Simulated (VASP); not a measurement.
# NaNiS2O8 (C2/m) in VASP: single point with r2SCAN

Aim: the single point of NaNiS2O8 with r2SCAN.

Everything below comes from runs of VASP 6.6.1. Logs are shortened: lines on timing, memory, paths and dates and some standing lists are left out, and cuts for length are marked.

**1. The cell of the first run**

The structure is monoclinic, space group C2/m (No. 12). The conventional cell has a = 8.067 Å, b = 5.190 Å, c = 7.177 Å, α = 90.00°, β = 91.87°, γ = 90.00°. Within 2.6 Å of Ni (site symmetry 2/m) lie 6 O at 1.97 to 2.03 Å. Within 1.9 Å of S (site symmetry m) lie 4 O at 1.44 to 1.50 Å. Na (site symmetry 2/m) has 10 O at 2.45 to 3.17 Å within 3.2 Å. Within 2.0 Å of O (site symmetry m) lie 1 S at 1.48 Å and 1 Ni at 1.97 Å. O (site symmetry m) has 1 S at 1.44 Å within 1.9 Å. O (site symmetry 1) has 1 S at 1.50 Å within 2.0 Å.

**2. Single point, r2SCAN**

File POSCAR:

```
NaNiS2O8
1.0
    4.0333616100      2.5950312800      0.0000000000
    4.0333616100     -2.5950312800      0.0000000000
    0.2341864200      0.0000000000     -7.1727459300
Ni S Na O
1 2 1 8
Direct
    0.0000000000      0.0000000000      0.0000000000
    0.3619000000      0.3619000000      0.7784000000
    0.6381000000      0.6381000000      0.2216000000
    0.0000000000      0.0000000000      0.5000000000
    0.2401000000      0.2401000000      0.9378000000
    0.7599000000      0.7599000000      0.0622000000
    0.2886000000      0.2886000000      0.5979000000
    0.7114000000      0.7114000000      0.4021000000
    0.7028000000      0.2360000000      0.7974000000
    0.7640000000      0.2972000000      0.2026000000
    0.2972000000      0.7640000000      0.2026000000
    0.2360000000      0.7028000000      0.7974000000
```

File INCAR.step1:

```
SYSTEM = NaNiS2O8
  ALGO = Normal
  EDIFF = 1E-4
  ENCUT = 520
  GGA = PE
  ISMEAR = -1
  LASPH = .TRUE.
  LCHARG = .FALSE.
  LREAL = .FALSE.
  LWAVE = .TRUE.
  NBANDS = 50
  NELM = 100
  PREC = Accurate
  SIGMA = 0.1
```

File INCAR.step2:

```
SYSTEM = NaNiS2O8
  ALGO = Normal
  EDIFF = 1E-6
  ENCUT = 520
  ISIF = 2
  ISMEAR = -1
  ISTART = 1
  LASPH = .TRUE.
  LCHARG = .TRUE.
  LELF = .TRUE.
  LMIXTAU = .TRUE.
  LREAL = .FALSE.
  LVHAR = .TRUE.
  LWAVE = .FALSE.
  METAGGA = R2SCAN
  NBANDS = 50
  NELM = 100
  PREC = Accurate
  SIGMA = 0.1
```

File KPOINTS:

```
k-points
0
G
  5 5 3
  0 0 0
```

Potentials or basis: VASP PAW PBE potentials, release 64 (Ni, S, Na_pv, O).

On the command line:

```bash
$ cat potpaw_PBE.64/Ni/POTCAR potpaw_PBE.64/S/POTCAR potpaw_PBE.64/Na_pv/POTCAR potpaw_PBE.64/O/POTCAR > POTCAR
$ cp INCAR.step1 INCAR
$ mpirun -np 1 vasp_std > vasp.out
$ cp INCAR.step2 INCAR
$ mpirun -np 1 vasp_std > vasp.out
```

OUTCAR:

```text
SYSTEM = NaNiS2O8
   EDIFF = 1E-6
   ENCUT = 520
   ISIF = 2
   ISMEAR = -1
   ISTART = 1
   LASPH = .TRUE.
   LREAL = .FALSE.
   METAGGA = R2SCAN
   NELM = 100
   PREC = Accurate

 ion  position               nearest neighbor table
   1  0.000  0.000  0.000-   5 1.97   6 1.97   9 2.03  10 2.03  11 2.03  12 2.03
   2  0.362  0.362  0.778-   7 1.44   5 1.48   9 1.50  12 1.50
   3  0.638  0.638  0.222-   8 1.44   6 1.48  10 1.50  11 1.50
   4  0.000  0.000  0.500-
   5  0.240  0.240  0.938-   2 1.48   1 1.97
   6  0.760  0.760  0.062-   3 1.48   1 1.97
   7  0.289  0.289  0.598-   2 1.44
   8  0.711  0.711  0.402-   3 1.44
   9  0.703  0.236  0.797-   2 1.50   1 2.03
  10  0.764  0.297  0.203-   3 1.50   1 2.03
  11  0.297  0.764  0.203-   3 1.50   1 2.03
  12  0.236  0.703  0.797-   2 1.50   1 2.03

  LATTYP: Found a base centered monoclinic cell.
 ALAT       =     8.0667232200
 B/A-ratio  =     0.6433916745
 C/A-ratio  =     0.8896509460
 COS(beta)  =    -0.0326320912

  Lattice vectors:

 A1 = (  -4.0333616100,  -2.5950312800,   0.0000000000)
 A2 = (  -4.0333616100,   2.5950312800,   0.0000000000)
 A3 = (   0.2341864200,   0.0000000000,  -7.1727459300)

Analysis of symmetry for initial positions (statically):
=====================================================================
 Subroutine PRICEL returns:
 Original cell was already a primitive cell.

 Routine SETGRP: Setting up the symmetry group for a
 base centered monoclinic supercell.

 Subroutine GETGRP returns: Found  4 space group operations
 (whereof  4 operations were pure point group operations)
 out of a pool of  4 trial point group operations.

The static configuration has the point symmetry C_2h.

Analysis of symmetry for dynamics (positions and initial velocities):
=====================================================================
 Subroutine PRICEL returns:
 Original cell was already a primitive cell.

 Routine SETGRP: Setting up the symmetry group for a
 base centered monoclinic supercell.

 Subroutine GETGRP returns: Found  4 space group operations
 (whereof  4 operations were pure point group operations)
 out of a pool of  4 trial point group operations.

The dynamic configuration has the point symmetry C_2h.

 Subroutine INISYM returns: Found  4 space group operations
 (whereof  4 operations are pure point group operations),
 and found     1 'primitive' translations

----------------------------------------------------------------------------------------

                                     Primitive cell

  volume of cell :     150.1500

  direct lattice vectors                    reciprocal lattice vectors
     4.033361610  2.595031280  0.000000000     0.123966073  0.192675905  0.004047428
     4.033361610 -2.595031280  0.000000000     0.123966073 -0.192675905  0.004047428
     0.234186420  0.000000000 -7.172745930     0.000000000  0.000000000 -0.139416621

  length of vectors
     4.796060177  4.796060177  7.176567944     0.229146183  0.229146183  0.139416621

  position of ions in fractional coordinates (direct lattice)
     0.000000000  0.000000000  0.000000000
     0.361900000  0.361900000  0.778400000
     0.638100000  0.638100000  0.221600000
     0.000000000  0.000000000  0.500000000
     0.240100000  0.240100000  0.937800000
     0.759900000  0.759900000  0.062200000
     0.288600000  0.288600000  0.597900000
     0.711400000  0.711400000  0.402100000
     0.702800000  0.236000000  0.797400000
     0.764000000  0.297200000  0.202600000
     0.297200000  0.764000000  0.202600000
     0.236000000  0.702800000  0.797400000

  ion indices of the primitive-cell ions
   primitive index   ion index
                 1           1
                 2           2
                 3           3
                 4           4
                 5           5
                 6           6
                 7           7
                 8           8
                 9           9
                10          10
                11          11
                12          12

----------------------------------------------------------------------------------------

 KPOINTS: k-points

Automatic generation of k-mesh.
 Grid dimensions read from file:
 generate k-points for:    5    5    3

 Generating k-lattice:

  Cartesian coordinates                     Fractional coordinates (reciprocal lattice)
     0.024793215  0.038535181  0.000809486     0.200000000  0.000000000 -0.000000000
     0.024793215 -0.038535181  0.000809486     0.000000000  0.200000000 -0.000000000
     0.000000000  0.000000000 -0.046472207     0.000000000  0.000000000  0.333333333

  Length of vectors
     0.045829237  0.045829237  0.046472207

  Shift w.r.t. Gamma in fractional coordinates (k-lattice)
     0.000000000  0.000000000  0.000000000

 Subroutine IBZKPT returns following result:
 ===========================================

 Found     24 irreducible k-points:

 Following reciprocal coordinates:
            Coordinates               Weight
  0.000000  0.000000  0.000000      1.000000
  0.200000  0.000000 -0.000000      4.000000
  0.400000  0.000000 -0.000000      4.000000
  0.200000  0.200000 -0.000000      2.000000
  0.400000  0.200000  0.000000      4.000000
 -0.400000  0.200000  0.000000      4.000000
[... 16 lines left out ...]
 -0.200000 -0.400000  0.333333      4.000000
 -0.200000 -0.200000  0.333333      2.000000
   k-points           NKPTS =     24   k-points in BZ     NKDIM =     24   number of bands    NBANDS=     50
   number of dos      NEDOS =    301   number of ions     NIONS =     12
   total plane-waves  NPLWV =  69984
   dimension x,y,z NGX =    36 NGY =   36 NGZ =   54
   dimension x,y,z NGXF=    72 NGYF=   72 NGZF=  108
   ions per type =               1   2   1   8
   NGX,Y,Z   is equivalent  to a cutoff of  12.48, 12.48, 12.51 a.u.
   NGXF,Y,Z  is equivalent  to a cutoff of  24.96, 24.96, 25.02 a.u.
 SYSTEM =  NaNiS2O8
   PREC   = accura    normal or accurate (medium, high low for compatibility)
   ISTART =      1    job   : 0-new  1-cont  2-samecut
   ICHARG =      0    charge: 1-file 2-atom 10-const
   ISPIN  =      1    spin polarized calculation?
   LNONCOLLINEAR =      F non collinear calculations
   LSORBIT =      F    spin-orbit coupling
   LASPH  =      T    aspherical Exc in radial PAW
   ENCUT  =  520.0 eV  38.22 Ry    6.18 a.u.   8.92  8.92 13.34*2*pi/ulx,y,z
   NELM   =    100;   NELMIN=  2; NELMDL=  0     # of ELM steps
   EDIFF  = 0.1E-05   stopping-criterion for ELM
   LREAL  =      F    real-space projection
   EDIFFG = 0.1E-04   stopping-criterion for IOM
   NSW    =      0    number of steps for IOM
   IBRION =     -1    ionic relax: 0-MD 1-quasi-New 2-CG
   NFREE  =      0    steps in history (QN), initial steepest desc. (CG)
   ISIF   =      2    stress and relaxation
   ISYM   =      2    0-nonsym 1-usesym 2-fastsym
   POTIM  = 0.5000    time-step for ionic-motion
   TEBEG  =    0.0;   TEEND  =   0.0 temperature during run
   PSTRESS=    0.0 pullay stress
   NELECT =      77.0000    total number of electrons
   NUPDOWN=      -1.0000    fix difference up-down
   EMIN   =  10.00;   EMAX   =-10.00  energy-range for DOS
   EFERMI =   0.00;   METHOD = LEGACY
   ISMEAR =    -1;   SIGMA  =   0.10  broadening in eV -4-tet -1-fermi 0-gaus
   EFERMI_NEDOS =   21; number of points for ismear=-14 and -15
   IALGO  =     38    algorithm
   IMIX   =      4    mixing-type and parameters
     AMIX     =   0.40;   BMIX     =  1.00
     AMIX_MAG =   1.60;   BMIX_MAG =  1.00
  volume/ion in A,a.u.               =      12.51        84.44
  Fermi-wavevector in a.u.,A,eV,Ry     =   1.310378  2.476256 23.362443  1.717091
  Thomas-Fermi vector in A             =   2.440913
   LORBIT       =      0    0 simple, 1 ext, 2 COOP (PROOUT), +10 PAW based schemes
   METAGGA = R2SCAN    functional components
   LHFCALC =     F    Hartree Fock is set to
   AEXX    =    0.0000 exact exchange contribution
   IVDW    =     0    specifies the selected vdW correction
   LEPSILON=     F    determine dielectric tensor
   LRPA    =     F    only Hartree local field effects (RPA)
 non-spin polarized calculation
  energy-cutoff  :      520.00
  volume of cell :      150.15
 maximum number of plane-waves:      4071
   NGX = 17   NGY = 17   NGZ = 27

 number of electron      77.0000011 magnetization

 Free energy of the ion-electron system (eV)
  ---------------------------------------------------
  ext. energy  EPLUGINS =         0.00000000
  ---------------------------------------------------
  free energy    TOTEN  =       -96.32684660 eV

  energy without entropy =      -96.18024883  energy(sigma->0) =      -96.25354771

 E-fermi :   1.1546     XC(G=0):  -9.9593

 val. band max:        1.1533071707   @ k =  -0.2000  -0.2000   0.3333
 cond. band min:       1.1669828861   @ k =   0.2000   0.0000   0.3333
 fundamental gap:      0.0136757154
 Fermi energy:         1.1545882254

 k-point     1 :       0.0000    0.0000    0.0000
  band No.  band energies     occupation
      1     -23.9382      2.00000
      2     -23.7800      2.00000
      3     -21.0819      2.00000
      4     -21.0629      2.00000
      5     -21.0336      2.00000
      6     -19.7777      2.00000
[... 42 lines left out ...]
     49      11.0703      0.00000
     50      11.3070      0.00000

 k-point     2 :       0.2000    0.0000   -0.0000
  band No.  band energies     occupation
      1     -23.9065      2.00000
      2     -23.7744      2.00000
      3     -21.0795      2.00000
      4     -21.0668      2.00000
      5     -21.0390      2.00000
      6     -19.7689      2.00000
[... 1158 lines left out ...]
 k-point    24 :      -0.2000   -0.2000    0.3333
  band No.  band energies     occupation
      1     -23.8887      2.00000
      2     -23.7842      2.00000
      3     -21.0822      2.00000
      4     -21.0615      2.00000
      5     -21.0422      2.00000
      6     -19.7353      2.00000
[... 42 lines left out ...]
     49      11.2639      0.00000
     50      11.4391      0.00000

------------------------ aborting loop because EDIFF is reached ----------------------------------------

  FORCE on cell =-STRESS in cart. coord.  units (eV):
  Direction    XX          YY          ZZ          XY          YZ          ZX
  --------------------------------------------------------------------------------------
  -------------------------------------------------------------------------------------
  Total       -5.5122120     -4.0193344     -4.5440333      0.0000000      0.0000000     -0.5101076
  in kB      -58.8181405    -42.8883683    -48.4871759      0.0000000      0.0000000     -5.4431106
  external PRESSURE =     -50.0645616 kB  Pullay stress =       0.0000000 kB

 VOLUME and BASIS-vectors are now :
 -----------------------------------------------------------------------------
  energy-cutoff  :      520.00
  volume of cell :      150.15
      direct lattice vectors                 reciprocal lattice vectors
     4.033361610  2.595031280  0.000000000     0.123966073  0.192675905  0.004047428
     4.033361610 -2.595031280  0.000000000     0.123966073 -0.192675905  0.004047428
     0.234186420  0.000000000 -7.172745930     0.000000000  0.000000000 -0.139416621

 POSITION                                       TOTAL-FORCE (eV/Angst)
 -----------------------------------------------------------------------------------
      0.00000      0.00000      0.00000         0.000000      0.000000      0.000000
      3.10164      0.00000     -5.58327        -0.696274      0.000000     -0.788668
      5.19927      0.00000     -1.58948         0.696274      0.000000      0.788668
      0.11709      0.00000     -3.58637         0.000000      0.000000      0.000000
      2.15644      0.00000     -6.72660        -0.211826      0.000000     -0.155078
      6.14447      0.00000     -0.44614         0.211826      0.000000      0.155078
      2.46808      0.00000     -4.28858         0.158113      0.000000     -0.035413
      5.83283      0.00000     -2.88416        -0.158113      0.000000      0.035413
      3.97326      1.21136     -5.71955         0.116061      0.340208     -0.036360
      4.32765      1.21136     -1.45320        -0.116061      0.340208      0.036360
      4.32765     -1.21136     -1.45320        -0.116061     -0.340208      0.036360
      3.97326     -1.21136     -5.71955         0.116061     -0.340208     -0.036360
 -----------------------------------------------------------------------------------
    total drift:                                0.000000      0.000000      0.000000

  FREE ENERGIE OF THE ION-ELECTRON SYSTEM (eV)
  ---------------------------------------------------
  free  energy   TOTEN  =       -96.3268465968 eV

  energy  without entropy=      -96.1802488291  energy(sigma->0) =      -96.25354771
```

Run time: 6.8 min. Hardware: 1 thread of Intel Xeon Platinum 8488C (Sapphire Rapids), shared host; peak memory 0.37 GiB.

What came out:

```
Free energy   : -96.3268 eV
Pressure      : -5.0 GPa
Largest force : 1.052 eV/Å
```

Forces on the atoms (eV/Å):
```
Ni   0.000  0.000  0.000
S   -0.696  0.000 -0.789
S    0.696  0.000  0.789
Na   0.000  0.000  0.000
O   -0.212  0.000 -0.155
O    0.212  0.000  0.155
O    0.158  0.000 -0.035
O   -0.158  0.000  0.035
O    0.116  0.340 -0.036
O   -0.116  0.340  0.036
O   -0.116 -0.340  0.036
O    0.116 -0.340 -0.036
```

Stress tensor (GPa, compression positive):
```
-5.88  0.00 -0.54
 0.00 -4.29  0.00
-0.54  0.00 -4.85
```

Caveat: the PAW data sets were made with another functional, which shifts forces and pressure a little; an odd number of electrons without spin polarisation forces a metal; a magnetic or distorted state may lie lower; the run has no spin polarisation; semilocal functionals often make such compounds metallic where correlation or magnetic order opens a gap, which also shifts bond lengths. With open d or f shells a metallic result of r2SCAN can be an artefact of self-interaction; +U or a hybrid may open a gap.
